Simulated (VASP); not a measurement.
Here is a VASP 6.6.1 calculation.

Contents of INCAR:

```
SYSTEM = Li
PREC = Accurate
ENCUT = 520
EDIFF = 1E-6
ISMEAR = -1
SIGMA = 0.16
LREAL = Auto
LASPH = .TRUE.
NELM = 100
ALGO = Normal
ISIF = 2
LWAVE = .FALSE.
LCHARG = .TRUE.
GGA = PE
LELF = .TRUE.
LVHAR = .TRUE.
NBANDS = 38
```

Contents of KPOINTS:

```
Automatic mesh
0
G
  2 2 2
  0 0 0
```

POSCAR

```
Li
1.0
    7.2053150000      0.0000000000      0.0000000000
    0.0000000000      7.2053150000      0.0000000000
    0.0000000000      0.0000000000      7.2053150000
Li
16
Direct
    0.2896056592      0.0577351580      0.1062132606
    0.6450099683      0.1405212680      0.1087252951
    0.1230064196      0.5248625494     -0.4771755295
    0.0131569543      0.0199852470      0.4601047976
    0.3365015964      0.2795575211      0.3965128520
    0.5927152387      0.5815151732      0.1326104410
    0.5777956966      0.0086880310      0.5921184570
    0.8319969356      0.2318843798      0.5011855831
   -0.0978721957      0.4925947027      0.2089013457
    0.3329764209      0.7668228245      0.3490062544
    0.3821623343      0.4164425844      0.8063908379
    0.5953244237      0.6254965952      0.5175623828
    0.8336207369      0.9345045983      0.1666408755
    0.9637191434      0.2917290916      0.9466484116
    0.1690973955      0.9206814692      0.7687935920
    0.7842405224      0.7934004273      0.8064602311
```

Potentials or basis: VASP PAW PBE potentials, release 64 (Li_sv).

Command:

```sh
$ cat potpaw_PBE.64/Li_sv/POTCAR > POTCAR
$ mpirun -np 1 vasp_std > vasp.out
```

Q: Predict the band gap on the k mesh.

A: Zero (bands 24 and 25 overlap by 0.62 eV).

Q: Predict the largest force.

A: 1.549 eV/Å.

Forces in eV/Å, atoms in the order of the input:
```
Li  -0.341 -0.015 -0.095
Li  -0.742  0.980 -0.155
Li  -0.468  0.318  0.459
Li   0.897 -0.919 -0.263
Li   0.290 -0.040 -0.085
Li  -0.612  0.023 -0.369
Li  -0.533  0.097 -0.026
Li  -0.754  1.337  0.208
Li   0.592  0.241  0.438
Li  -0.323  0.354 -0.238
Li   0.090 -0.142  0.120
Li   0.485 -0.432  0.109
Li   0.767 -1.112  0.361
Li   0.146 -0.351 -0.699
Li   0.260 -0.139  0.042
Li   0.246 -0.200  0.193
```

Caveat: the k points lie up to 0.44 Å⁻¹ apart, too coarse for converged energies and pressures of a metal; forces of over 1 eV/Å act on the atoms, so gaps and moduli don't describe the material at rest.

Run time: the PBE single point behind this (16 atoms in its input) took 5 min (wall time) on one MPI rank of Intel Xeon 8481C. The host was shared, so the time is rough.
